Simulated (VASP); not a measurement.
**Zn: single point with LDA**

Crystal: Zn.

```
CELL_PARAMETERS angstrom
0.00000 2.20312 2.20312
2.20312 0.00000 2.20312
2.20312 2.20312 0.00000
ATOMIC_POSITIONS crystal
Zn 0.87500 0.87500 0.87500
Zn 0.12500 0.12500 0.12500
```

This isn't the form of Zn at room conditions, which is hcp.

```
Program                : VASP 6.6.1
Task                   : single point
Functional             : LDA
Potentials or basis    : VASP PAW LDA potentials, release 64 (Zn)
Cutoff                 : 500 eV
k mesh                 : 13 × 13 × 13
Occupations            : fermi-dirac, width 0.1 eV
Spin                   : no spin polarisation
Dipole correction      : no
Further INCAR settings : ALGO = Normal; EDIFF = 1e-06; NBANDS = 19
```

```yaml
Pressure: 163.2 GPa
Band_gap_on_the_k_mesh: zero (bands 12 and 13 overlap by 13.24 eV)
```

Levels at points of the mesh, in eV from the Fermi level:
```
           k point  band 10  band 11  band 12  band 13  band 14  band 15
(0.00, 0.00, 0.00)    -7.75    -7.75    10.77    10.77    10.77    11.32
```

Run time: 25 s on 1 thread of Intel Xeon 8481C (shared host), peak memory 0.14 GiB.

Caveat: the cell stands under pressure.
